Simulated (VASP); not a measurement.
# Al6O in VASP: further runs, part 2 of 2

VASP 6.6.1. The steps go on from the part before.

## (3) Single point, PBE

This run uses another cell than the first one, of 17.15 Å³/atom.

File INCAR:

```
PREC = Accurate ; ENCUT = 600
EDIFF = 1E-6 ; ISMEAR = 0
SIGMA = 0.2 ; LREAL = F
LASPH = T ; NELM = 120
ALGO = Normal ; ISIF = 2
LWAVE = F ; LCHARG = F
GGA = PE ; NBANDS = 21
GGA_COMPAT = F
```

File KPOINTS:

```
Automatic mesh
0
Gamma
  4 4 4
```

File POSCAR:

```
Al6O
1.0
    2.7722430217      1.6005552548      4.5082028003
   -2.7722430217      1.6005552548      4.5082028003
    0.0000000000     -3.2011105096      4.5082028003
Al O
6 1
Direct
    0.0000000000      0.0000000000      0.5000000000
    0.5000000000      0.0000000000      0.0000000000
    0.0000000000      0.5000000000      0.0000000000
    0.5000000000      0.5000000000      0.0000000000
    0.0000000000      0.5000000000      0.5000000000
    0.5000000000      0.0000000000      0.5000000000
    0.0000000000      0.0000000000      0.0000000000
```

Potentials or basis: VASP PAW PBE potentials, release 64 (Al, O).

Run with:

```console
$ cat potpaw_PBE.64/Al/POTCAR potpaw_PBE.64/O/POTCAR > POTCAR
$ mpirun -np 1 vasp_std > vasp.out
```

OUTCAR:

```text
PREC = Accurate
   ENCUT = 600
   EDIFF = 1E-6
   ISMEAR = 0
   LREAL = F
   LASPH = T
   NELM = 120
   ISIF = 2
   GGA = PE

 ion  position               nearest neighbor table
   1  0.000  0.000  0.500-   5 2.76   6 2.76   5 2.76   6 2.76   3 2.77   2 2.77   2 2.77   3 2.77

   2  0.500  0.000  0.000-   6 2.76   6 2.76   4 2.76   4 2.76   1 2.77   1 2.77   3 2.77   3 2.77

   3  0.000  0.500  0.000-   5 2.76   5 2.76   4 2.76   4 2.76   1 2.77   1 2.77   2 2.77   2 2.77

   4  0.500  0.500  0.000-   2 2.76   3 2.76   2 2.76   3 2.76   5 2.77   6 2.77   6 2.77   5 2.77

   5  0.000  0.500  0.500-   3 2.76   3 2.76   1 2.76   1 2.76   4 2.77   4 2.77   6 2.77   6 2.77

   6  0.500  0.000  0.500-   2 2.76   2 2.76   1 2.76   1 2.76   4 2.77   4 2.77   5 2.77   5 2.77

   7  0.000  0.000  0.000-

  LATTYP: Found a trigonal (rhomboedric) cell.
 ALAT       =     5.5291048990
 COS(alpha) =     0.4972142799

  Lattice vectors:

 A1 = (   2.7722430217,   1.6005552548,   4.5082028003)
 A2 = (  -2.7722430217,   1.6005552548,   4.5082028003)
 A3 = (   0.0000000000,  -3.2011105096,   4.5082028003)

Analysis of symmetry for initial positions (statically):
=====================================================================
 Subroutine PRICEL returns:
 Original cell was already a primitive cell.

 Routine SETGRP: Setting up the symmetry group for a
 trigonal (rhombohedral) supercell.

 Subroutine GETGRP returns: Found 12 space group operations
 (whereof 12 operations were pure point group operations)
 out of a pool of 12 trial point group operations.

The static configuration has the point symmetry D_3d.

Analysis of symmetry for dynamics (positions and initial velocities):
=====================================================================
 Subroutine PRICEL returns:
 Original cell was already a primitive cell.

 Routine SETGRP: Setting up the symmetry group for a
 trigonal (rhombohedral) supercell.

 Subroutine GETGRP returns: Found 12 space group operations
 (whereof 12 operations were pure point group operations)
 out of a pool of 12 trial point group operations.

The dynamic configuration has the point symmetry D_3d.

 Subroutine INISYM returns: Found 12 space group operations
 (whereof 12 operations are pure point group operations),
 and found     1 'primitive' translations

----------------------------------------------------------------------------------------

                                     Primitive cell

  volume of cell :     120.0208

  direct lattice vectors                    reciprocal lattice vectors
     2.772243022  1.600555255  4.508202800     0.180359368  0.104130530  0.073939294
    -2.772243022  1.600555255  4.508202800    -0.180359368  0.104130530  0.073939294
     0.000000000 -3.201110510  4.508202800     0.000000000 -0.208261060  0.073939294

  length of vectors
     5.529104899  5.529104899  5.529104899     0.220997032  0.220997032  0.220997032

  position of ions in fractional coordinates (direct lattice)
     0.000000000  0.000000000  0.500000000
     0.500000000  1.000000000  0.000000000
     1.000000000  0.500000000  0.000000000
     0.500000000  0.500000000  0.000000000
[... 48 lines left out ...]
  0.500000  0.500000 -0.000000      3.000000
  0.250000  0.250000  0.250000      2.000000
  0.500000  0.250000  0.250000      6.000000
 -0.250000  0.250000  0.250000      6.000000
  0.500000  0.500000  0.250000      6.000000
 -0.250000  0.500000  0.250000      6.000000
  0.500000  0.500000  0.500000      1.000000
   k-points           NKPTS =     13   k-points in BZ     NKDIM =     13   number of bands    NBANDS=     21
   number of dos      NEDOS =    301   number of ions     NIONS =      7
   total plane-waves  NPLWV = 110592
   dimension x,y,z NGX =    48 NGY =   48 NGZ =   48
   dimension x,y,z NGXF=    96 NGYF=   96 NGZF=   96
   ions per type =               6   1
   NGX,Y,Z   is equivalent  to a cutoff of  14.43, 14.43, 14.43 a.u.
   NGXF,Y,Z  is equivalent  to a cutoff of  28.86, 28.86, 28.86 a.u.
 SYSTEM =  unknown system
   PREC   = accura    normal or accurate (medium, high low for compatibility)
   ISTART =      0    job   : 0-new  1-cont  2-samecut
   ICHARG =      2    charge: 1-file 2-atom 10-const
   ISPIN  =      1    spin polarized calculation?
   LNONCOLLINEAR =      F non collinear calculations
   LSORBIT =      F    spin-orbit coupling
   LASPH  =      T    aspherical Exc in radial PAW
   ENCUT  =  600.0 eV  44.10 Ry    6.64 a.u.  11.04 11.04 11.04*2*pi/ulx,y,z
   NELM   =    120;   NELMIN=  2; NELMDL= -5     # of ELM steps
   EDIFF  = 0.1E-05   stopping-criterion for ELM
   LREAL  =      F    real-space projection
   EDIFFG = 0.1E-04   stopping-criterion for IOM
   NSW    =      0    number of steps for IOM
   IBRION =     -1    ionic relax: 0-MD 1-quasi-New 2-CG
   NFREE  =      0    steps in history (QN), initial steepest desc. (CG)
   ISIF   =      2    stress and relaxation
   ISYM   =      2    0-nonsym 1-usesym 2-fastsym
   POTIM  = 0.5000    time-step for ionic-motion
   TEBEG  =    0.0;   TEEND  =   0.0 temperature during run
   PSTRESS=    0.0 pullay stress
   NELECT =      24.0000    total number of electrons
   NUPDOWN=      -1.0000    fix difference up-down
   EMIN   =  10.00;   EMAX   =-10.00  energy-range for DOS
   EFERMI =   0.00;   METHOD = LEGACY
   ISMEAR =     0;   SIGMA  =   0.20  broadening in eV -4-tet -1-fermi 0-gaus
   EFERMI_NEDOS =   21; number of points for ismear=-14 and -15
   IALGO  =     38    algorithm
   IMIX   =      4    mixing-type and parameters
     AMIX     =   0.40;   BMIX     =  1.00
     AMIX_MAG =   1.60;   BMIX_MAG =  1.00
  volume/ion in A,a.u.               =      17.15       115.71
  Fermi-wavevector in a.u.,A,eV,Ry     =   0.957326  1.809083 12.469364  0.916472
  Thomas-Fermi vector in A             =   2.086334
   LORBIT       =      0    0 simple, 1 ext, 2 COOP (PROOUT), +10 PAW based schemes
   GGA     = PE    functional components
   LHFCALC =     F    Hartree Fock is set to
   AEXX    =    0.0000 exact exchange contribution
   IVDW    =     0    specifies the selected vdW correction
   LEPSILON=     F    determine dielectric tensor
   LRPA    =     F    only Hartree local field effects (RPA)
 non-spin polarized calculation
 Gauss-broadening in eV      SIGMA  =   0.20
  energy-cutoff  :      600.00
  volume of cell :      120.02
 maximum number of plane-waves:      4020
 NGX is ok and might be reduce to    48

 number of electron      24.0000001 magnetization

 Free energy of the ion-electron system (eV)
  ---------------------------------------------------
  ext. energy  EPLUGINS =         0.00000000
  ---------------------------------------------------
  free energy    TOTEN  =       -26.63544681 eV

  energy without entropy =      -26.55921966  energy(sigma->0) =      -26.59733323

 E-fermi :   6.4341     XC(G=0):  -9.7728

 val. band max:        6.3805818767   @ k =   0.5000   0.5000  -0.0000
 cond. band min:       6.4726365625   @ k =  -0.2500   0.2500   0.0000
 fundamental gap:      0.0920546858
 Fermi energy:         6.4340699258

 k-point     1 :       0.0000    0.0000    0.0000
  band No.  band energies     occupation
      1     -11.4506      2.00000
      2      -3.1810      2.00000
      3       1.4867      2.00000
      4       1.4872      2.00000
      5       1.4872      2.00000
      6       1.6700      2.00000
[... 301 lines left out ...]
     20      11.7329      0.00000
     21      11.8646      0.00000

------------------------ aborting loop because EDIFF is reached ----------------------------------------

  FORCE on cell =-STRESS in cart. coord.  units (eV):
  Direction    XX          YY          ZZ          XY          YZ          ZX
  --------------------------------------------------------------------------------------
  -------------------------------------------------------------------------------------
  Total       -0.0721796     -0.0721796      0.0921452     -0.0000000      0.0000000      0.0000000
  in kB       -0.9635371     -0.9635371      1.2300616     -0.0000000      0.0000000      0.0000000
  external PRESSURE =      -0.2323375 kB  Pullay stress =       0.0000000 kB

 VOLUME and BASIS-vectors are now :
 -----------------------------------------------------------------------------
  energy-cutoff  :      600.00
  volume of cell :      120.02
      direct lattice vectors                 reciprocal lattice vectors
     2.772243022  1.600555255  4.508202800     0.180359368  0.104130530  0.073939294
    -2.772243022  1.600555255  4.508202800    -0.180359368  0.104130530  0.073939294
     0.000000000 -3.201110510  4.508202800     0.000000000 -0.208261060  0.073939294

 POSITION                                       TOTAL-FORCE (eV/Angst)
 -----------------------------------------------------------------------------------
      0.00000     -1.60056      2.25410        -0.000000      0.000000      0.000000
      1.38612      0.80028      2.25410        -0.000000      0.000000     -0.000000
     -1.38612      0.80028      2.25410        -0.000000     -0.000000     -0.000000
      0.00000      1.60056      4.50820        -0.000000      0.000000      0.000000
     -1.38612     -0.80028      4.50820         0.000000     -0.000000      0.000000
      1.38612     -0.80028      4.50820         0.000000      0.000000      0.000000
      0.00000      0.00000      0.00000        -0.000000      0.000000      0.000000
 -----------------------------------------------------------------------------------
    total drift:                                0.000000     -0.000000     -0.000000

  FREE ENERGIE OF THE ION-ELECTRON SYSTEM (eV)
  ---------------------------------------------------
  free  energy   TOTEN  =       -26.6354468054 eV

  energy  without entropy=      -26.5592196570  energy(sigma->0) =      -26.59733323
```

It used 63 s of CPU time on 1 thread of Intel Xeon 8481C, on a shared host.

Results:

| Property | Result |
| --- | --- |
| Free energy | -26.6354 eV |
| Pressure | 0.0 GPa |
| Band gap on the k mesh | zero (bands 12 and 13 overlap by 0.97 eV) |

The gap in the log of VASP goes by the Fermi energy; the results here count the filled bands.